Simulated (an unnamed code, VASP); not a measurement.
**Si: VASP beside the unnamed code**

```
Si
1.0
    -3.29573    3.29573    3.29573
     3.29573   -3.29573    3.29573
     3.29573    3.29573   -3.29573
Si
8
Direct
  0.20446 0.20446 0.20446
  0.50000 0.00000 0.29554
  0.29554 0.50000 0.00000
  0.00000 0.29554 0.50000
  0.79554 0.79554 0.79554
  0.50000 0.00000 0.70446
  0.70446 0.50000 0.00000
  0.00000 0.70446 0.50000
```

Change from the starting cell: volume scaled by 0.98, ions relaxed.

Alike in both runs: functional PBE; k mesh 10 × 10 × 10; occupations fermi-dirac, width 0.05 eV; no spin polarisation.

The unnamed code relaxed the structure, and its values are those at the end. VASP's run is a single point on that final structure, the one shown.

|  | VASP | unnamed code |
| --- | --- | --- |
| version | VASP 6.6.1 | unnamed code |
| potentials or method | VASP PAW PBE potentials, release 64 (Si) | plane-wave PAW, scalar-relativistic |
| plane-wave cutoff (eV) | 520 | 420 |
| valence electrons in the cell | 32 | 32 |

```tsv
	VASP	unnamed code	unnamed code less VASP
pressure (GPa)	2.7	2.7	+0.09
```

The unnamed code's warnings: stress scf threshold loose.

Run times:

|  | VASP | unnamed code |
| --- | --- | --- |
| wall time | not given | 22 s |
| run on | 1 core | 1 thread |
| processor | virtual AMD Turin | Intel Xeon 6975P-C (Granite Rapids) |
| launch command | `mpirun -np 1 vasp_std > vasp.out` | `dft run input.yaml --threads 1 --pin off --max-ram 3072MiB --backend cpu --events-out ev --progress --plain --runs-dir out` |

Each run was timed once on a shared host, so it is rough. The unnamed code's time covers its whole relaxation, of 3 steps. The unnamed code was a development build.
